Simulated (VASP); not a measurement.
Si2P:

```xyz
3
Lattice="3.9000 0.0000 0.0000 -1.9500 3.3775 0.0000 0.0000 0.0000 3.6500" Properties=species:S:1:pos:R:3 pbc="T T T"
Si    0.0000    2.2517    1.8250
Si    1.9500    1.1258    1.8250
P     0.0000    0.0000    0.0000
```

- Program: VASP 6.6.1
- Task: relaxation of cell and atoms
- Functional: PBE
- Potentials or basis: VASP PAW PBE potentials, release 64 (Si, P)
- Cutoff: 500 eV
- k mesh: 6 × 6 × 5
- Occupations: gaussian, width 0.2 eV
- Spin: no spin polarisation

At the start: pressure 4.3 GPa; volume 16.03 Å³/atom.

Question: How do energy, volume and symmetry change on relaxing?

Answer: Over 6 steps the energy falls by 71.7 meV/atom and the volume is 15.80 Å³/atom (-1.4 %); space group P6/mmm (No. 191, to 0.1 Å) before and after.

The path:
| step | energy change (eV) | largest force (eV/Å) | pressure (GPa) | volume (Å³) |
| --- | --- | --- | --- | --- |
| 1 | 0.0000 | 0.0000 | 4.34 | 48.08 |
| 2 | -0.1513 | 0.0000 | -4.94 | 51.04 |
| 3 | -0.1585 | 0.0000 | -3.61 | 50.53 |
| 4 | -0.2079 | 0.0000 | -1.77 | 48.53 |
| 5 | -0.2150 | 0.0000 | -0.69 | 47.58 |
| 6 | -0.2152 | 0.0000 | -0.48 | 47.41 |

Final structure:
```xyz
3
Lattice="4.0498 0.0000 0.0000 -2.0249 3.5072 0.0000 0.0000 0.0000 3.3377" Properties=species:S:1:pos:R:3 pbc="T T T"
Si    0.0000    2.3381    1.6688
Si    2.0249    1.1691    1.6688
P     2.0249    3.5072    3.3377
```

Caveat: an odd number of electrons without spin polarisation forces a metal; a magnetic or distorted state may lie lower.

The PBE cell relaxation behind this (3 atoms in its input) needed 34 s of wall time on one MPI rank of Intel Xeon 8481C. Command: `mpirun -np 1 vasp_std > vasp.out`. The host was shared with other jobs, which can slow a run.
